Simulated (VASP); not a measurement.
# Y2F (Pmmn) in VASP: single point with PBE

Aim: the single point of Y2F with PBE.

All numbers are computed with VASP 6.6.1; they aren't measurements. Logs are shortened: lines on timing, memory, paths and dates and some standing lists are left out, and cuts for length are marked.

## Step 1: The cell of the first run

The typed cell holds 6 atoms: a = 6.434 Å, b = 6.921 Å, c = 3.347 Å, α = 90.00°, β = 90.00°, γ = 90.00°.

The cell was generated, and may not be a known phase.

## Step 2: Single point, PBE

File INCAR:

```
ALGO = Normal
EDIFF = 1E-6
ENCUT = 600
GGA = PE
GGA_COMPAT = F
ISIF = 2
ISMEAR = 0
LASPH = T
LCHARG = F
LREAL = F
LWAVE = F
NBANDS = 38
NELM = 120
PREC = Accurate
SIGMA = 0.2
```

File KPOINTS:

```
k-points
0
Gamma
  3 3 4
```

File POSCAR:

```
Y2F
1.0
    6.4341868372      0.0000000000      0.0000000000
    0.0000000000      6.9208793161      0.0000000000
    0.0000000000      0.0000000000      3.3471898669
Y F
4 2
Direct
    0.0000000000      0.2518018850      0.2502564878
    0.0000000000      0.7481981150      0.2502564878
    0.5000000000      0.2481981150      0.7497435122
    0.5000000000      0.7518018850      0.7497435122
    0.5000000000      0.0000000000      1.2495270196
    0.0000000000      0.5000000000     -0.2495270196
```

Potentials or basis: VASP PAW PBE potentials, release 64 (Y_sv, F).

On the command line:

```
cat potpaw_PBE.64/Y_sv/POTCAR potpaw_PBE.64/F/POTCAR > POTCAR
mpirun -np 1 vasp_std > vasp.out
```

OUTCAR:

```text
EDIFF = 1E-6
   ENCUT = 600
   GGA = PE
   ISIF = 2
   ISMEAR = 0
   LASPH = T
   LREAL = F
   NELM = 120
   PREC = Accurate

 ion  position               nearest neighbor table
   1  0.000  0.252  0.250-   6 2.40   6 2.40   2 3.44   2 3.49   3 3.63   3 3.63   3 3.63   3 3.63

   2  0.000  0.748  0.250-   6 2.40   6 2.40   1 3.44   1 3.49   4 3.63   4 3.63   4 3.63   4 3.63

   3  0.500  0.248  0.750-   5 2.40   5 2.40   4 3.44   4 3.49   1 3.63   1 3.63   1 3.63   1 3.63

   4  0.500  0.752  0.750-   5 2.40   5 2.40   3 3.44   3 3.49   2 3.63   2 3.63   2 3.63   2 3.63

   5  0.500  0.000  0.250-   3 2.40   4 2.40   3 2.40   4 2.40
   6  0.000  0.500  0.750-   1 2.40   2 2.40   1 2.40   2 2.40

  LATTYP: Found a simple orthorhombic cell.
 ALAT       =     3.3471898669
 B/A-ratio  =     1.9222652712
 C/A-ratio  =     2.0676685791

  Lattice vectors:

 A1 = (   0.0000000000,   0.0000000000,   3.3471898669)
 A2 = (   6.4341868372,   0.0000000000,   0.0000000000)
 A3 = (   0.0000000000,   6.9208793161,   0.0000000000)

Analysis of symmetry for initial positions (statically):
=====================================================================
 Subroutine PRICEL returns:
 Original cell was already a primitive cell.

 Routine SETGRP: Setting up the symmetry group for a
 simple orthorhombic supercell.

 Subroutine GETGRP returns: Found  8 space group operations
 (whereof  4 operations were pure point group operations)
 out of a pool of  8 trial point group operations.

The static configuration has the point symmetry C_2v.
 The point group associated with its full space group is D_2h.

Analysis of symmetry for dynamics (positions and initial velocities):
=====================================================================
 Subroutine PRICEL returns:
 Original cell was already a primitive cell.

 Routine SETGRP: Setting up the symmetry group for a
 simple orthorhombic supercell.

 Subroutine GETGRP returns: Found  8 space group operations
 (whereof  4 operations were pure point group operations)
 out of a pool of  8 trial point group operations.

The dynamic configuration has the point symmetry C_2v.
 The point group associated with its full space group is D_2h.

 Subroutine INISYM returns: Found  8 space group operations
 (whereof  4 operations are pure point group operations),
 and found     1 'primitive' translations

[... 91 lines left out ...]
   EDIFFG = 0.1E-04   stopping-criterion for IOM
   NSW    =      0    number of steps for IOM
   IBRION =     -1    ionic relax: 0-MD 1-quasi-New 2-CG
   NFREE  =      0    steps in history (QN), initial steepest desc. (CG)
   ISIF   =      2    stress and relaxation
   ISYM   =      2    0-nonsym 1-usesym 2-fastsym
   POTIM  = 0.5000    time-step for ionic-motion
   TEBEG  =    0.0;   TEEND  =   0.0 temperature during run
   PSTRESS=    0.0 pullay stress
   NELECT =      58.0000    total number of electrons
   NUPDOWN=      -1.0000    fix difference up-down
   EMIN   =  10.00;   EMAX   =-10.00  energy-range for DOS
   EFERMI =   0.00;   METHOD = LEGACY
   ISMEAR =     0;   SIGMA  =   0.20  broadening in eV -4-tet -1-fermi 0-gaus
   EFERMI_NEDOS =   21; number of points for ismear=-14 and -15
   IALGO  =     38    algorithm
   IMIX   =      4    mixing-type and parameters
     AMIX     =   0.40;   BMIX     =  1.00
     AMIX_MAG =   1.60;   BMIX_MAG =  1.00
  volume/ion in A,a.u.               =      24.84       167.64
  Fermi-wavevector in a.u.,A,eV,Ry     =   1.195196  2.258593 19.435828  1.428493
  Thomas-Fermi vector in A             =   2.331167
   LORBIT       =      0    0 simple, 1 ext, 2 COOP (PROOUT), +10 PAW based schemes
   GGA     = PE    functional components
   LHFCALC =     F    Hartree Fock is set to
   AEXX    =    0.0000 exact exchange contribution
   IVDW    =     0    specifies the selected vdW correction
   LEPSILON=     F    determine dielectric tensor
   LRPA    =     F    only Hartree local field effects (RPA)
 non-spin polarized calculation
 Gauss-broadening in eV      SIGMA  =   0.20
  energy-cutoff  :      600.00
  volume of cell :      149.05
 maximum number of plane-waves:      4995
 NGX is ok and might be reduce to    54

 number of electron      57.9999990 magnetization

 Free energy of the ion-electron system (eV)
  ---------------------------------------------------
  ext. energy  EPLUGINS =         0.00000000
  ---------------------------------------------------
  free energy    TOTEN  =       -36.93065895 eV

  energy without entropy =      -36.85425258  energy(sigma->0) =      -36.89245576

 E-fermi :   3.4235     XC(G=0):  -9.4598

 val. band max:        3.3263206954   @ k =   0.0000   0.0000   0.5000
 cond. band min:       3.4540815410   @ k =   0.3333   0.3333   0.2500
 fundamental gap:      0.1277608456
 Fermi energy:         3.4234904030

 k-point     1 :       0.0000    0.0000    0.0000
  band No.  band energies     occupation
      1     -39.9140      2.00000
      2     -39.8770      2.00000
      3     -39.8739      2.00000
      4     -39.8382      2.00000
      5     -23.0655      2.00000
      6     -23.0340      2.00000
[... 481 lines left out ...]
     37       6.0183      0.00000
     38       6.0193      0.00000

------------------------ aborting loop because EDIFF is reached ----------------------------------------

  FORCE on cell =-STRESS in cart. coord.  units (eV):
  Direction    XX          YY          ZZ          XY          YZ          ZX
  --------------------------------------------------------------------------------------
  -------------------------------------------------------------------------------------
  Total        0.1001736      0.3667234     -0.0612618      0.0000000      0.0000000      0.0000000
  in kB        1.0767838      3.9419749     -0.6585141      0.0000000      0.0000000      0.0000000
  external PRESSURE =       1.4534149 kB  Pullay stress =       0.0000000 kB

 VOLUME and BASIS-vectors are now :
 -----------------------------------------------------------------------------
  energy-cutoff  :      600.00
  volume of cell :      149.05
      direct lattice vectors                 reciprocal lattice vectors
     6.434186837  0.000000000  0.000000000     0.155419795  0.000000000  0.000000000
     0.000000000  6.920879316  0.000000000     0.000000000  0.144490310  0.000000000
     0.000000000  0.000000000  3.347189867     0.000000000  0.000000000  0.298758075

 POSITION                                       TOTAL-FORCE (eV/Angst)
 -----------------------------------------------------------------------------------
      0.00000      1.74269      0.83766         0.000000      0.000826     -0.000662
      0.00000      5.17819      0.83766         0.000000     -0.000826     -0.000662
      3.21709      1.71775      2.50953        -0.000000     -0.000826      0.000662
      3.21709      5.20313      2.50953        -0.000000      0.000826      0.000662
      3.21709      0.00000      0.83521         0.000000     -0.000000      0.003433
      0.00000      3.46044      2.51198         0.000000     -0.000000     -0.003433
 -----------------------------------------------------------------------------------
    total drift:                                0.000000      0.000000      0.000000

  FREE ENERGIE OF THE ION-ELECTRON SYSTEM (eV)
  ---------------------------------------------------
  free  energy   TOTEN  =       -36.9306589497 eV

  energy  without entropy=      -36.8542525779  energy(sigma->0) =      -36.89245576
```

Run time: 1.8 min. Hardware: 1 thread of Intel Xeon 8481C, shared host; peak memory 0.32 GiB.

What came out:

- Free energy: -36.9307 eV
- Pressure: 0.1 GPa
- Largest force: 0.003 eV/Å
- Band gap on the k mesh: zero (bands 29 and 30 overlap by 1.06 eV)

Forces in eV/Å, atoms in the order of the input:
```
Y    0.000  0.001 -0.001
Y    0.000 -0.001 -0.001
Y    0.000 -0.001  0.001
Y    0.000  0.001  0.001
F    0.000  0.000  0.003
F    0.000  0.000 -0.003
```

Caveat: the k points lie up to 0.47 Å⁻¹ apart, too coarse for converged energies and pressures of a metal.

The gap in the log of VASP goes by the Fermi energy; the results here count the filled bands.